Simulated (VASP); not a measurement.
## Si18CN24 (a cell with a defect): single point with r2SCAN

The system is Si18CN24 (a cell with a defect).

```
Si N C
1.0
     7.66339    0.00000    0.00000
    -3.83169    6.63669    0.00000
     0.00000    0.00000    8.77842
Si N C
18 24 1
Direct
  0.23143 0.82662 0.24724
  0.40299 0.23245 0.08243
  0.81995 0.58985 0.08666
  0.17152 0.40598 0.24947
  0.59289 0.76968 0.25042
  0.76432 0.17375 0.08305
  0.23942 0.82708 0.57064
  0.40741 0.23627 0.41470
  0.82359 0.59506 0.41362
  0.17331 0.40566 0.58253
  0.59449 0.77081 0.58492
  0.76524 0.17451 0.41687
  0.22459 0.82035 0.92205
  0.41653 0.25120 0.74740
  0.84543 0.63241 0.75520
  0.17111 0.40650 0.91628
  0.58935 0.76896 0.91715
  0.76768 0.18245 0.74965
  0.33163 0.66692 0.24938
  0.66135 0.33091 0.08605
  0.96857 0.67117 0.24982
  0.29828 0.97208 0.08249
  0.66803 0.70107 0.08355
  0.32814 0.30156 0.24889
  0.02745 0.32795 0.08312
  0.69852 0.03033 0.25000
  0.33454 0.66816 0.58080
  0.66696 0.33600 0.41512
  0.97564 0.66290 0.57716
  0.30671 0.97534 0.41035
  0.67256 0.70498 0.41761
  0.33819 0.31119 0.57983
  0.02849 0.33013 0.41672
  0.69029 0.03179 0.58475
  0.33031 0.66797 0.91741
  0.67295 0.34566 0.75025
  0.96812 0.65688 0.92835
  0.26102 0.96236 0.74559
  0.64553 0.68355 0.75212
  0.32670 0.29996 0.91591
  0.03087 0.33254 0.74898
  0.69471 0.03127 0.91490
  0.03669 0.90604 0.68646
```

| Item | Value |
| --- | --- |
| Program | VASP 6.6.1 |
| Task | single point |
| Functional | r2SCAN |
| Potentials or basis | VASP PAW PBE potentials, release 64 (Si, N, C) |
| Cutoff | 520 eV |
| k mesh | 1 × 1 × 1, shifted |
| Occupations | fermi-dirac, width 0.01 eV |
| Spin | no spin polarisation |

The pressure is -4.1 GPa and the largest force is 0.328 eV/Å. The band gap on the k mesh is 2.56 eV.

Forces on the atoms (eV/Å):
```
Si  -0.142 -0.114  0.031
Si  -0.009  0.058  0.012
Si   0.035 -0.014 -0.044
Si   0.023 -0.003  0.003
Si   0.022 -0.029  0.013
Si   0.123  0.145  0.009
Si  -0.162 -0.199 -0.032
Si  -0.013  0.062 -0.019
Si   0.042 -0.012  0.062
Si   0.015  0.029  0.012
Si  -0.025 -0.105  0.020
Si   0.129  0.152  0.000
Si  -0.119 -0.186  0.054
Si  -0.071  0.094 -0.008
Si  -0.051 -0.007  0.010
Si  -0.007  0.003 -0.035
Si   0.011 -0.090 -0.042
Si   0.153  0.133 -0.020
N   -0.031  0.000  0.000
N    0.009  0.012 -0.005
N    0.039  0.049  0.011
N    0.037 -0.171 -0.019
N   -0.082  0.023  0.015
N    0.076 -0.029 -0.008
N   -0.064 -0.048  0.003
N   -0.042  0.118  0.004
N   -0.054  0.040 -0.013
N    0.020  0.021  0.006
N    0.069  0.160 -0.121
N    0.037 -0.168  0.013
N   -0.072  0.021 -0.001
N    0.054 -0.050  0.029
N   -0.061 -0.075 -0.015
N   -0.005  0.153 -0.010
N   -0.069  0.014  0.024
N   -0.029 -0.177  0.044
N    0.014  0.152 -0.037
N    0.311 -0.099 -0.031
N   -0.038  0.183 -0.007
N    0.092 -0.015 -0.014
N   -0.055 -0.057  0.041
N   -0.020  0.122  0.026
C   -0.096 -0.096  0.036
```

Stress tensor (GPa, compression positive):
```
-2.90 -0.57 -0.69
-0.57 -6.61 -0.56
-0.69 -0.56 -2.75
```

Levels at points of the mesh, in eV from the valence-band top:
```
           k point  band 95  band 96  band 97  band 98  band 99  band 100  band 101  band 102
(0.25, 0.25, 0.25)    -1.90    -1.62    -1.57    -0.06     2.59      3.82      4.06      4.29
```

Wall time 20 min on 1 thread of Intel(R) Xeon(R) 6975P-C (Granite Rapids) (shared host), peak memory 0.72 GiB.

Caveat: the PAW data sets were made with another functional, which shifts forces and pressure a little.
